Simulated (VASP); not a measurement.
Input of a VASP 6.6.1 run:

Contents of INCAR:

```
  PREC = Accurate
  ENCUT = 520
  EDIFF = 1E-7
  ISMEAR = -1
  SIGMA = 0.1
  LREAL = False
  LASPH = True
  NELM = 100
  ALGO = Normal
  ISIF = 2
  LWAVE = False
  LCHARG = False
  NBANDS = 10
```

Contents of KPOINTS:

```
Automatic mesh
0
Gamma
  18 18 18
```

The input POSCAR:

```
Co
1.0
   -1.4012896503      1.4012896503      1.4012896503
    1.4012896503     -1.4012896503      1.4012896503
    1.4012896503      1.4012896503     -1.4012896503
Co
1
Direct
    0.0000000000      0.0000000000      0.0000000000
```

Potentials or basis: VASP PAW LDA potentials, release 64 (Co).

Command:

```console
$ cat potpaw_LDA.64/Co/POTCAR > POTCAR
$ mpirun -np 1 vasp_std > vasp.out
```

Q: Predict the pressure.

A: -25.7 GPa.

Q: What does it give for the band gap on the k mesh?

A: Zero (an odd number of electrons rules out a gap without spin polarisation).

Caveat: the cell stands under tension; the run has no spin polarisation. Spin polarisation is off, so any magnetic state and its effect on volume and gap are missing.

Cost: the LDA single point behind this took 39 s (wall time) on one MPI rank of AMD EPYC 7R13. The host was shared with other jobs, which can slow a run.
